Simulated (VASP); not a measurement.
Here is a VASP 6.6.1 calculation.

Contents of INCAR:

```
SYSTEM = WSeS
PREC     = Accurate       ! precision mode
ENCUT    = 400            ! plane-wave cutoff, eV
EDIFF    = 1E-6           ! SCF threshold, eV
ISMEAR   = 0              ! smearing method
SIGMA    = 0.04           ! smearing width, eV
LREAL    = .FALSE.        ! projectors in reciprocal space
LASPH    = .TRUE.         ! aspherical terms in the spheres
NELM     = 120            ! most SCF steps
ALGO     = Normal         ! electronic algorithm
ISIF     = 2              ! what is computed and relaxed
LWAVE    = .FALSE.        ! write WAVECAR
LCHARG   = .TRUE.         ! write CHGCAR
LDIPOL   = .TRUE.       
IDIPOL   = 3            
DIPOL    = 0.5 0.5 0.425
GGA      = PS             ! functional
IVDW     = 13             ! dispersion correction
LELF     = .TRUE.         ! ELF
LVHAR    = .TRUE.       
LVACPOTAV= .TRUE.       
NBANDS   = 20             ! bands
GGA_COMPAT= .FALSE.      
NELMDL   = -8
```

Contents of KPOINTS:

```
regular mesh
0
G
  12 12 1
  0 0 0
```

File POSCAR:

```
WSeS
1.0
    3.1835515488      0.0000000000      0.0000000000
   -1.5917757744      2.7570365155      0.0000000000
    0.0000000000      0.0000000000     21.4000000000
S W Se
1 1 1
Direct
    0.6666666667      0.3333333333      0.3507718553
    0.3333333333      0.6666666667      0.4227556326
    0.6666666667      0.3333333333      0.5027439262
```

Potentials or basis: VASP PAW PBE potentials, release 64 (S, W_sv, Se).

The run is started by

```bash
$ cat potpaw_PBE.64/S/POTCAR potpaw_PBE.64/W_sv/POTCAR potpaw_PBE.64/Se/POTCAR > POTCAR
$ mpirun -np 1 vasp_std > vasp.out
```

Question: What does it give for the band gap on the k mesh?

Answer: 1.80 eV (least direct gap 1.93 eV).

Question: What does it give for the dispersion energy per atom?

Answer: -0.186 eV.

Question: Estimate the largest force.

Answer: 0.081 eV/Å.

Forces on the atoms (eV/Å):
```
S    0.000  0.000 -0.014
W    0.000  0.000 -0.067
Se   0.000  0.000  0.081
```

Caveat: the PAW data sets were made with another functional, which shifts forces and pressure a little; spin-orbit coupling is left out, which moves the levels of the heavy elements.

The PBEsol+D4 single point behind this (3 atoms in its input) needed 79 s (wall time) on one MPI rank of Intel Xeon 8481C. The host was shared with other jobs.
